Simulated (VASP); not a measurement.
# GaAs (P1) in VASP: single point with PBE

Aim: the single point of GaAs with PBE.

Program: VASP 6.6.1. These are calculated values, not measurements. Logs are shortened: lines on timing, memory, paths and dates and some standing lists are left out, and cuts for length are marked.

## 1. The cell of the first run

The typed cell holds 16 atoms: a = 8.013 Å, b = 8.013 Å, c = 8.013 Å, α = 60.00°, β = 60.00°, γ = 60.00°.

## 2. Single point, PBE

Contents of INCAR:

```
ALGO = Normal
EDIFF = 1E-7
ENCUT = 520
GGA = PE
ISIF = 2
ISMEAR = -1
LASPH = T
LCHARG = F
LREAL = Auto
LWAVE = F
NBANDS = 86
NELM = 100
PREC = Accurate
SIGMA = 0.052
```

Contents of KPOINTS:

```
k-points
0
Gamma
  2 2 2
```

Contents of POSCAR:

```
GaAs
1.0
    0.0000000000      5.6661663819      5.6661663819
    5.6661663819      0.0000000000      5.6661663819
    5.6661663819      5.6661663819      0.0000000000
Ga As
8 8
Direct
   -0.0069299942      0.0048866373     -0.0101277471
   -0.0091418071      0.0040222963      0.4987370313
    0.0076113190      0.5023380551     -0.0016226138
    0.0089339946      0.4942808437      0.4944613891
    0.5097712113      0.0122782310     -0.0176494111
    0.5182480185     -0.0222288743      0.5119917603
    0.4924693015      0.5039783175     -0.0001385416
    0.4903005512      0.5111418029      0.4967604744
    0.1235854108      0.1271412541      0.1141827572
    0.1205309647      0.1370945446      0.6203041462
    0.1286480931      0.6240677138      0.1256397098
    0.1214838135      0.6267603633      0.6318834038
    0.6306093502      0.1198296086      0.1241304001
    0.6174197445      0.1243276234      0.6301519863
    0.6189222595      0.6192334047      0.1513159767
    0.6283194421      0.6115904946      0.6280647726
```

Potentials or basis: VASP PAW PBE potentials, release 64 (Ga_d, As).

On the command line:

```bash
cat potpaw_PBE.64/Ga_d/POTCAR potpaw_PBE.64/As/POTCAR > POTCAR
mpirun -np 1 vasp_std > vasp.out
```

OUTCAR:

```text
EDIFF = 1E-7
   ENCUT = 520
   GGA = PE
   ISIF = 2
   ISMEAR = -1
   LASPH = T
   LREAL = Auto
   NELM = 100
   PREC = Accurate

 ion  position               nearest neighbor table
   1  0.993  0.005  0.990-  13 2.37  10 2.42   9 2.47  11 2.49
   2  0.991  0.004  0.499-  14 2.44  12 2.47  10 2.51   9 2.52
   3  0.008  0.502  0.998-  12 2.40  11 2.42   9 2.46  15 2.55
   4  0.009  0.494  0.494-  10 2.34  11 2.41  16 2.49  12 2.50
   5  0.510  0.012  0.982-  14 2.31  13 2.43   9 2.53  15 2.59
   6  0.518  0.978  0.512-  14 2.39  16 2.40  13 2.54  10 2.61
[... 8 lines left out ...]
  15  0.619  0.619  0.151-   8 2.26   3 2.55   7 2.58   5 2.59
  16  0.628  0.612  0.628-   6 2.40   8 2.42   7 2.44   4 2.49

  LATTYP: Found a face centered cubic cell.
 ALAT       =    11.3323327638

  Lattice vectors:

 A1 = (   0.0000000000,   5.6661663819,   5.6661663819)
 A2 = (   5.6661663819,   0.0000000000,   5.6661663819)
 A3 = (   5.6661663819,   5.6661663819,   0.0000000000)

Analysis of symmetry for initial positions (statically):
=====================================================================
 Subroutine PRICEL returns:
 Original cell was already a primitive cell.

 Routine SETGRP: Setting up the symmetry group for a
 face centered cubic supercell.

 Subroutine GETGRP returns: Found  1 space group operations
 (whereof  1 operations were pure point group operations)
 out of a pool of 48 trial point group operations.

The static configuration has the point symmetry C_1 .

Analysis of symmetry for dynamics (positions and initial velocities):
=====================================================================
 Subroutine PRICEL returns:
 Original cell was already a primitive cell.

 Routine SETGRP: Setting up the symmetry group for a
 face centered cubic supercell.

 Subroutine GETGRP returns: Found  1 space group operations
 (whereof  1 operations were pure point group operations)
 out of a pool of 48 trial point group operations.

The dynamic configuration has the point symmetry C_1 .

 Subroutine INISYM returns: Found  1 space group operations
 (whereof  1 operations are pure point group operations),
 and found     1 'primitive' translations

----------------------------------------------------------------------------------------

                                     Primitive cell

  volume of cell :     363.8295

  direct lattice vectors                    reciprocal lattice vectors
     0.000000000  5.666166382  5.666166382    -0.088243085  0.088243085  0.088243085
     5.666166382  0.000000000  5.666166382     0.088243085 -0.088243085  0.088243085
     5.666166382  5.666166382  0.000000000     0.088243085  0.088243085 -0.088243085

  length of vectors
     8.013169344  8.013169344  8.013169344     0.152841506  0.152841506  0.152841506

  position of ions in fractional coordinates (direct lattice)
     0.993070006  0.004886637  0.989872253
     0.990858193  0.004022296  0.498737031
     0.007611319  0.502338055  0.998377386
     0.008933995  0.494280844  0.494461389
     0.509771211  0.012278231  0.982350589
     0.518248019  0.977771126  0.511991760
[... 8 lines left out ...]
     0.618922260  0.619233405  0.151315977
     0.628319442  0.611590495  0.628064773

  ion indices of the primitive-cell ions
   primitive index   ion index
                 1           1
                 2           2
                 3           3
                 4           4
                 5           5
                 6           6
[... 8 lines left out ...]
                15          15
                16          16

----------------------------------------------------------------------------------------

 KPOINTS: k-points

Automatic generation of k-mesh.
 Grid dimensions read from file:
 generate k-points for:    2    2    2

 Generating k-lattice:

  Cartesian coordinates                     Fractional coordinates (reciprocal lattice)
    -0.044121542  0.044121542  0.044121542     0.500000000  0.000000000  0.000000000
     0.044121542 -0.044121542  0.044121542     0.000000000  0.500000000  0.000000000
     0.044121542  0.044121542 -0.044121542     0.000000000  0.000000000  0.500000000

  Length of vectors
     0.076420753  0.076420753  0.076420753

  Shift w.r.t. Gamma in fractional coordinates (k-lattice)
     0.000000000  0.000000000  0.000000000

 Subroutine IBZKPT returns following result:
 ===========================================

 Found      8 irreducible k-points:

 Following reciprocal coordinates:
            Coordinates               Weight
  0.000000  0.000000  0.000000      1.000000
  0.500000  0.000000  0.000000      1.000000
  0.000000  0.500000  0.000000      1.000000
  0.000000  0.000000  0.500000      1.000000
  0.500000  0.500000  0.500000      1.000000
  0.500000  0.500000  0.000000      1.000000
  0.000000  0.500000  0.500000      1.000000
  0.500000  0.000000  0.500000      1.000000
   k-points           NKPTS =      8   k-points in BZ     NKDIM =      8   number of bands    NBANDS=     86
   number of dos      NEDOS =    301   number of ions     NIONS =     16
   total plane-waves  NPLWV = 216000
   dimension x,y,z NGX =    60 NGY =   60 NGZ =   60
   dimension x,y,z NGXF=   120 NGYF=  120 NGZF=  120
   ions per type =               8   8
   NGX,Y,Z   is equivalent  to a cutoff of  12.45, 12.45, 12.45 a.u.
   NGXF,Y,Z  is equivalent  to a cutoff of  24.90, 24.90, 24.90 a.u.
 SYSTEM =  unknown system
   PREC   = accura    normal or accurate (medium, high low for compatibility)
   ISTART =      0    job   : 0-new  1-cont  2-samecut
   ICHARG =      2    charge: 1-file 2-atom 10-const
   ISPIN  =      1    spin polarized calculation?
   LNONCOLLINEAR =      F non collinear calculations
   LSORBIT =      F    spin-orbit coupling
   LASPH  =      T    aspherical Exc in radial PAW
   ENCUT  =  520.0 eV  38.22 Ry    6.18 a.u.  14.90 14.90 14.90*2*pi/ulx,y,z
   NELM   =    100;   NELMIN=  2; NELMDL= -5     # of ELM steps
   EDIFF  = 0.1E-06   stopping-criterion for ELM
   LREAL  =      T    real-space projection
   EDIFFG = 0.1E-05   stopping-criterion for IOM
   NSW    =      0    number of steps for IOM
   IBRION =     -1    ionic relax: 0-MD 1-quasi-New 2-CG
   NFREE  =      0    steps in history (QN), initial steepest desc. (CG)
   ISIF   =      2    stress and relaxation
   ISYM   =      2    0-nonsym 1-usesym 2-fastsym
   POTIM  = 0.5000    time-step for ionic-motion
   TEBEG  =    0.0;   TEEND  =   0.0 temperature during run
   PSTRESS=    0.0 pullay stress
   NELECT =     144.0000    total number of electrons
   NUPDOWN=      -1.0000    fix difference up-down
   EMIN   =  10.00;   EMAX   =-10.00  energy-range for DOS
   EFERMI =   0.00;   METHOD = LEGACY
   ISMEAR =    -1;   SIGMA  =   0.05  broadening in eV -4-tet -1-fermi 0-gaus
   EFERMI_NEDOS =   21; number of points for ismear=-14 and -15
   IALGO  =     38    algorithm
   IMIX   =      4    mixing-type and parameters
     AMIX     =   0.40;   BMIX     =  1.00
     AMIX_MAG =   1.60;   BMIX_MAG =  1.00
  volume/ion in A,a.u.               =      22.74       153.45
  Fermi-wavevector in a.u.,A,eV,Ry     =   1.201978  2.271408 19.657016  1.444750
  Thomas-Fermi vector in A             =   2.337772
   LORBIT       =      0    0 simple, 1 ext, 2 COOP (PROOUT), +10 PAW based schemes
   GGA     = PE    functional components
   LHFCALC =     F    Hartree Fock is set to
   AEXX    =    0.0000 exact exchange contribution
   IVDW    =     0    specifies the selected vdW correction
   LEPSILON=     F    determine dielectric tensor
   LRPA    =     F    only Hartree local field effects (RPA)
 non-spin polarized calculation
  energy-cutoff  :      520.00
  volume of cell :      363.83
 maximum number of plane-waves:      9841
 NGX is ok and might be reduce to    60
   NGX = 29   NGY = 29   NGZ = 29

 number of electron     144.0000010 magnetization

 Free energy of the ion-electron system (eV)
  ---------------------------------------------------
  ext. energy  EPLUGINS =         0.00000000
  ---------------------------------------------------
  free energy    TOTEN  =       -63.87736521 eV

  energy without entropy =      -63.87157561  energy(sigma->0) =      -63.87447041

 E-fermi :   4.2032     XC(G=0):  -9.5324

 val. band max:        4.0307048506   @ k =   0.0000   0.0000   0.0000
 cond. band min:       4.3541240592   @ k =   0.0000   0.0000   0.0000
 fundamental gap:      0.3234192086
 Fermi energy:         4.2032235641

 k-point     1 :       0.0000    0.0000    0.0000
  band No.  band energies     occupation
      1     -11.1785      2.00000
      2     -11.1472      2.00000
      3     -11.1337      2.00000
      4     -11.1202      2.00000
      5     -11.0918      2.00000
      6     -11.0490      2.00000
[... 76 lines left out ...]
     83       5.7405      0.00000
     84       7.5112      0.00000

 k-point     2 :       0.5000    0.0000    0.0000
  band No.  band energies     occupation
      1     -11.1759      2.00000
      2     -11.1411      2.00000
      3     -11.1275      2.00000
      4     -11.1145      2.00000
      5     -11.0827      2.00000
      6     -11.0719      2.00000
[... 511 lines left out ...]
     83       8.5627      0.00000
     84       8.6215      0.00000

 k-point     8 :       0.5000    0.0000    0.5000
  band No.  band energies     occupation
      1     -11.1752      2.00000
      2     -11.1394      2.00000
      3     -11.1261      2.00000
      4     -11.1136      2.00000
      5     -11.0805      2.00000
      6     -11.0697      2.00000
[... 76 lines left out ...]
     83       8.5283      0.00000
     84       8.7336      0.00000
 [bands above 84 left out]

------------------------ aborting loop because EDIFF is reached ----------------------------------------

  FORCE on cell =-STRESS in cart. coord.  units (eV):
  Direction    XX          YY          ZZ          XY          YZ          ZX
  --------------------------------------------------------------------------------------
  -------------------------------------------------------------------------------------
  Total        9.1220665      8.6053948      9.0689520      1.9250094     -1.8007027     -1.9857165
  in kB       40.1703716     37.8951315     39.9364745      8.4770641     -7.9296613     -8.7443971
  external PRESSURE =      39.3339925 kB  Pullay stress =       0.0000000 kB

 VOLUME and BASIS-vectors are now :
 -----------------------------------------------------------------------------
  energy-cutoff  :      520.00
  volume of cell :      363.83
      direct lattice vectors                 reciprocal lattice vectors
     0.000000000  5.666166382  5.666166382    -0.088243085  0.088243085  0.088243085
     5.666166382  0.000000000  5.666166382     0.088243085 -0.088243085  0.088243085
     5.666166382  5.666166382  0.000000000     0.088243085  0.088243085 -0.088243085

 POSITION                                       TOTAL-FORCE (eV/Angst)
 -----------------------------------------------------------------------------------
      5.63647     11.23568      5.65459        -0.069360      0.527585      0.349205
      2.84872      8.44029      5.63716        -0.146921      0.099597      0.597568
      8.50330      5.70010      2.88946         0.293360     -0.024857     -0.959626
      5.60238      2.85232      2.85130         0.908757     -0.166530      0.271126
      5.63573      8.45461      2.95802         0.707695      0.916738     -1.666784
      8.44124      5.83751      8.47669         0.102751     -1.348178     -0.215492
[... 8 lines left out ...]
      4.36606      4.36430      7.01560        -1.594285     -1.714813      1.548737
      7.02409      7.11888      7.02554         0.005098      0.343038      0.201524
 -----------------------------------------------------------------------------------
    total drift:                               -0.010470      0.000197      0.012486

  FREE ENERGIE OF THE ION-ELECTRON SYSTEM (eV)
  ---------------------------------------------------
  free  energy   TOTEN  =       -63.8773652058 eV

  energy  without entropy=      -63.8715756061  energy(sigma->0) =      -63.87447041
```

It took 15 min on 1 thread of Intel Xeon 8259CL, shared host; peak memory 0.56 GiB.

What came out:

| Property | Result |
| --- | --- |
| Free energy | -63.8774 eV |
| Pressure | 3.9 GPa |
| Largest force | 2.807 eV/Å |
| Band gap on the k mesh | 0.32 eV |

Forces on the atoms (eV/Å):
```
Ga  -0.069  0.528  0.349
Ga  -0.147  0.100  0.598
Ga   0.293 -0.025 -0.960
Ga   0.909 -0.167  0.271
Ga   0.708  0.917 -1.667
Ga   0.103 -1.348 -0.215
Ga  -0.043  1.165  0.357
Ga   0.546  1.000 -1.055
As   0.083  0.463  0.055
As  -1.425  0.723 -0.399
As   0.284 -0.543  0.134
As  -0.118 -0.679  0.019
As   0.846 -0.195 -0.306
As  -0.381 -0.567  1.070
As  -1.594 -1.715  1.549
As   0.005  0.343  0.202
```

Caveat: the k points lie up to 0.48 Å⁻¹ apart; forces of over 1 eV/Å act on the atoms, so gaps and moduli don't describe the material at rest.
